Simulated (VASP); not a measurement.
# Cu12O in VASP: notebook, part 2 of 2

VASP 6.6.1.

### 3 Relaxation of the atoms, PBE

INCAR reads:

```
PREC = Accurate
ENCUT = 520
EDIFF = 1E-6
ISMEAR = 0
SIGMA = 0.1
LREAL = F
LASPH = T
NELM = 100
ALGO = Normal
ISIF = 2
LWAVE = F
LCHARG = F
LDIPOL = T
IDIPOL = 3
DIPOL = 0.5 0.5 0.323
GGA = PE
IBRION = 2
NSW = 36
EDIFFG = -0.025
KPAR = 4
```

KPOINTS reads:

```
Automatic mesh
0
Gamma
  6 6 1
```

POSCAR reads:

```
Cu12O
1.0
    5.1332392722      0.0000000000      0.0000000000
   -2.5666196361      4.4455156134      0.0000000000
    0.0000000000      0.0000000000     19.6236279128
Cu O
12 1
Selective dynamics
Direct
    0.3333333333      0.1666666667      0.2038359073  F F F
    0.3333333333      0.6666666667      0.2038359073  F F F
    0.8333333333      0.1666666667      0.2038359073  F F F
    0.8333333333      0.6666666667      0.2038359073  F F F
    0.1666666667      0.3333333333      0.3089002473  F F F
    0.1666666667      0.8333333333      0.3089002473  F F F
    0.6666666667      0.3333333333      0.3089002473  F F F
    0.6666666667      0.8333333333      0.3089002473  F F F
    0.0000000000      0.0000000000      0.4139717665  F F F
    0.0000000000      0.5000000000      0.4139717665  F F F
    0.5000000000      0.0000000000      0.4139717665  F F F
    0.5000000000      0.5000000000      0.4139717665  F F F
    0.0833333333      0.1666666667      0.4918098360  F F T
```

Potentials or basis: VASP PAW PBE potentials, release 64 (Cu, O).

Started as:

```console
$ cat potpaw_PBE.64/Cu/POTCAR potpaw_PBE.64/O/POTCAR > POTCAR
$ mpirun -np 4 vasp_std > vasp.out
```

OUTCAR:

```text
PREC = Accurate
   ENCUT = 520
   EDIFF = 1E-6
   ISMEAR = 0
   LREAL = F
   LASPH = T
   NELM = 100
   ISIF = 2
   GGA = PE
   IBRION = 2
   NSW = 36
   EDIFFG = -0.025

 ion  position               nearest neighbor table
   1  0.333  0.167  0.204-   5 2.54   6 2.54   7 2.54   4 2.57   2 2.57   2 2.57   4 2.57   3 2.57
                             3 2.57
   2  0.333  0.667  0.204-   6 2.54   5 2.54   8 2.54   3 2.57   1 2.57   1 2.57   3 2.57   4 2.57
                             4 2.57
   3  0.833  0.167  0.204-   7 2.54   8 2.54   5 2.54   4 2.57   2 2.57   4 2.57   2 2.57   1 2.57
                             1 2.57
   4  0.833  0.667  0.204-   8 2.54   7 2.54   6 2.54   3 2.57   1 2.57   3 2.57   1 2.57   2 2.57
                             2 2.57
   5  0.167  0.333  0.309-   1 2.54   2 2.54   3 2.54   9 2.54  12 2.54  10 2.54   8 2.57   6 2.57
                             6 2.57   8 2.57   7 2.57   7 2.57
   6  0.167  0.833  0.309-   2 2.54   1 2.54   4 2.54  10 2.54  11 2.54   9 2.54   7 2.57   5 2.57
                             5 2.57   7 2.57   8 2.57   8 2.57
   7  0.667  0.333  0.309-   3 2.54   4 2.54   1 2.54  11 2.54  10 2.54  12 2.54   8 2.57   6 2.57
                             8 2.57   6 2.57   5 2.57   5 2.57
   8  0.667  0.833  0.309-   4 2.54   3 2.54   2 2.54  12 2.54   9 2.54  11 2.54   7 2.57   5 2.57
                             7 2.57   5 2.57   6 2.57   6 2.57
   9  0.000  0.000  0.414-  13 1.70   5 2.54   8 2.54   6 2.54  12 2.57  10 2.57  10 2.57  12 2.57
                            11 2.57  11 2.57
  10  0.000  0.500  0.414-   6 2.54   7 2.54   5 2.54   9 2.57  11 2.57   9 2.57  11 2.57  12 2.57
                            12 2.57
  11  0.500  0.000  0.414-   7 2.54   6 2.54   8 2.54  10 2.57  12 2.57  12 2.57  10 2.57   9 2.57
                             9 2.57
  12  0.500  0.500  0.414-   8 2.54   5 2.54   7 2.54   9 2.57  11 2.57  11 2.57   9 2.57  10 2.57
                            10 2.57
  13  0.083  0.167  0.492-   9 1.70

  LATTYP: Found a hexagonal cell.
 ALAT       =     5.1332392722
 C/A-ratio  =     3.8228547068

  Lattice vectors:

 A1 = (   5.1332392722,   0.0000000000,   0.0000000000)
 A2 = (  -2.5666196361,   4.4455156134,   0.0000000000)
 A3 = (   0.0000000000,   0.0000000000,  19.6236279128)

Analysis of symmetry for initial positions (statically):
=====================================================================
[... 191 lines left out ...]

 number of electron     138.0000023 magnetization

 Free energy of the ion-electron system (eV)
  ---------------------------------------------------
  ext. energy  EPLUGINS =         0.00000000
  ---------------------------------------------------
  free energy    TOTEN  =       -46.12916471 eV

  energy without entropy =      -46.08301234  energy(sigma->0) =      -46.10608852

------------------------ aborting loop because EDIFF is reached ----------------------------------------

  FORCE on cell =-STRESS in cart. coord.  units (eV):
  Direction    XX          YY          ZZ          XY          YZ          ZX
  --------------------------------------------------------------------------------------
  -------------------------------------------------------------------------------------
  Total       -3.5946953     -1.8712494      2.0018373      0.0000000      2.8032944      0.0000000
  in kB      -12.8611474     -6.6949803      7.1621993      0.0000000     10.0296631      0.0000000
  external PRESSURE =      -4.1313094 kB  Pullay stress =       0.0000000 kB
[... 81 lines left out ...]
--------------------------------------- Ionic step        3  -------------------------------------------

 number of electron     138.0000023 magnetization

 dipolmoment           0.000000      0.000000      0.242067 electrons x Angstroem

 Free energy of the ion-electron system (eV)
  ---------------------------------------------------
  ext. energy  EPLUGINS =         0.00000000
  ---------------------------------------------------
  free energy    TOTEN  =       -46.13738341 eV

  energy without entropy =      -46.09008156  energy(sigma->0) =      -46.11373248

 E-fermi :  -1.2706     XC(G=0):  -5.1124

 val. band max:       -1.3046102204   @ k =   0.0000   0.5000   0.0000
 cond. band min:      -1.2439868067   @ k =   0.0000   0.0000   0.0000
 fundamental gap:      0.0606234137
 Fermi energy:        -1.2705861955

 k-point     1 :       0.0000    0.0000    0.0000
  band No.  band energies     occupation
      1     -18.2801      2.00000
      2      -9.8659      2.00000
      3      -7.8264      2.00000
      4      -6.4266      2.00000
      5      -6.0781      2.00000
      6      -6.0651      2.00000
[... 1081 lines left out ...]
     80       4.0676      0.00000
     81       4.8885      0.00000
 [bands above 81 left out]

------------------------ aborting loop because EDIFF is reached ----------------------------------------

 vacuum level on the upper side and lower side of the slab       (xc-potential included)         0.930        -0.938

  FORCE on cell =-STRESS in cart. coord.  units (eV):
  Direction    XX          YY          ZZ          XY          YZ          ZX
  --------------------------------------------------------------------------------------
  -------------------------------------------------------------------------------------
  Total       -3.6303523     -2.1287635      1.0532779      0.0000000      2.3890183      0.0000000
  in kB      -12.9887215     -7.6163178      3.7684313      0.0000000      8.5474606      0.0000000
  external PRESSURE =      -5.6122027 kB  Pullay stress =       0.0000000 kB
[... 28 lines left out ...]
  FREE ENERGIE OF THE ION-ELECTRON SYSTEM (eV)
  ---------------------------------------------------
  free  energy   TOTEN  =       -46.1373834055 eV

  energy  without entropy=      -46.0900815579  energy(sigma->0) =      -46.11373248

 reached required accuracy - stopping structural energy minimisation

 vacuum level on the upper side and lower side of the slab         5.391         3.472
```

Run time: 9.4 min. Hardware: 4 MPI ranks of AMD EPYC 9R45 (Zen 5), shared host; peak memory 0.77 GiB.

What came out:

| Item | Value |
| --- | --- |
| Free energy | -46.1374 eV |
| Energy gained by relaxing | 0.6 meV/atom |
| Ionic steps | 3 |
| Band gap on the k mesh | zero (bands 69 and 70 overlap by 0.37 eV) |

The path:
```
step  energy change (eV)  largest force on free atoms (eV/Å)  pressure (GPa)
   1              0.0000                              0.6142           -0.41
   2             -0.0082                              0.0455           -0.58
   3             -0.0082                              0.0015           -0.56
```

Final structure:
```
Cu O
1.0
     5.13324    0.00000    0.00000
    -2.56662    4.44552    0.00000
     0.00000    0.00000   19.62363
Cu O
12 1
Direct
  0.33333 0.16667 0.20384
  0.33333 0.66667 0.20384
  0.83333 0.16667 0.20384
  0.83333 0.66667 0.20384
  0.16667 0.33333 0.30890
  0.16667 0.83333 0.30890
  0.66667 0.33333 0.30890
  0.66667 0.83333 0.30890
  0.00000 0.00000 0.41397
  0.00000 0.50000 0.41397
  0.50000 0.00000 0.41397
  0.50000 0.50000 0.41397
  0.08333 0.16667 0.49321
```

Levels at points of the mesh, in eV from the Fermi level:
| k point | band 65 | band 66 | band 67 | band 68 | band 69 | band 70 | band 71 | band 72 | band 73 | band 74 |
| --- | --- | --- | --- | --- | --- | --- | --- | --- | --- | --- |
| (0.00, 0.00, 0.00) | -1.18 | -1.16 | -0.51 | 0.03 | 0.22 | 0.26 | 0.83 | 1.14 | 1.30 | 1.38 |
| (0.50, 0.00, 0.00) | -1.50 | -0.89 | -0.77 | -0.50 | -0.05 | 0.07 | 0.84 | 0.91 | 1.42 | 1.83 |
| (0.00, 0.50, 0.00) | -1.53 | -0.92 | -0.87 | -0.39 | -0.03 | 0.07 | 0.81 | 1.03 | 1.50 | 1.72 |

With open d or f shells a metallic result of PBE can be an artefact of self-interaction; +U or a hybrid may open a gap.

### 4 Relaxation of the atoms, PBE

INCAR reads:

```
PREC = Accurate
ENCUT = 520
EDIFF = 1E-7
ISMEAR = 0
SIGMA = 0.1
LREAL = False
LASPH = True
NELM = 100
ALGO = Normal
ISIF = 2
LWAVE = False
LCHARG = False
LDIPOL = True
IDIPOL = 3
DIPOL = 0.5 0.5 0.323
GGA = PE
IBRION = 2
NSW = 36
EDIFFG = -0.025
KPAR = 4
```

KPOINTS is that of step 3.

Edit POSCAR of step 3 so:

```diff
@@ -21,2 +21,2 @@
     0.5000000000      0.5000000000      0.4139717665  F F F
-    0.0833333333      0.1666666667      0.4918098360  F F T
+    0.1666666667      0.0833333333      0.4918098360  F F T
```

Started as:

```console
$ cat potpaw_PBE.64/Cu/POTCAR potpaw_PBE.64/O/POTCAR > POTCAR
$ mpirun -np 4 vasp_std > vasp.out
```

It took 10 min on 4 MPI ranks of AMD EPYC 9R45 (Zen 5), shared host; peak memory 0.76 GiB.

It converged, with:

```
Free energy               : -46.1517 eV
Energy gained by relaxing : 0.6 meV/atom
Ionic steps               : 3
Band gap on the k mesh    : zero (bands 69 and 70 overlap by 0.35 eV)
```

The path:
```csv
step,energy change (eV),largest force on free atoms (eV/Å),pressure (GPa)
1,0.0000,0.5875,-0.41
2,-0.0075,0.0437,-0.57
3,-0.0075,0.0005,-0.56
```

Final structure:
```
Cu O
1.0
     5.13324    0.00000    0.00000
    -2.56662    4.44552    0.00000
     0.00000    0.00000   19.62363
Cu O
12 1
Cartesian
  1.2833 0.7409 4.0000
  0.0000 2.9637 4.0000
  3.8499 0.7409 4.0000
  2.5666 2.9637 4.0000
  0.0000 1.4818 6.0617
  -1.2833 3.7046 6.0617
  2.5666 1.4818 6.0617
  1.2833 3.7046 6.0617
  0.0000 0.0000 8.1236
  -1.2833 2.2228 8.1236
  2.5666 0.0000 8.1236
  1.2833 2.2228 8.1236
  0.6417 0.3705 9.6773
```

Levels at points of the mesh, in eV from the Fermi level:
| k point | band 65 | band 66 | band 67 | band 68 | band 69 | band 70 | band 71 | band 72 | band 73 | band 74 |
| --- | --- | --- | --- | --- | --- | --- | --- | --- | --- | --- |
| (0.00, 0.00, 0.00) | -1.26 | -1.15 | -0.56 | 0.07 | 0.21 | 0.31 | 0.82 | 1.13 | 1.31 | 1.37 |
| (0.50, 0.00, 0.00) | -1.51 | -0.92 | -0.89 | -0.40 | -0.03 | 0.05 | 0.84 | 1.02 | 1.51 | 1.68 |
| (0.00, 0.50, 0.00) | -1.52 | -0.90 | -0.80 | -0.51 | -0.06 | 0.06 | 0.81 | 0.92 | 1.42 | 1.82 |

### 5 Summary

```tsv
cell	gap on the mesh (eV)
atoms relaxed, atomic positions A	none
atoms relaxed, atomic positions B	none
atoms relaxed, atomic positions C	none
```

Alike in all rows: task relaxation of the atoms; level PBE; potentials or basis VASP PAW PBE potentials, release 64 (Cu, O); no spin polarisation; k mesh 6 × 6 × 1; cutoff (eV) 520; smearing gaussian 0.1 eV.

Absolute energies hang on the potentials; compare differences alone.

The gap in the log of VASP goes by the Fermi energy; the results here count the filled bands.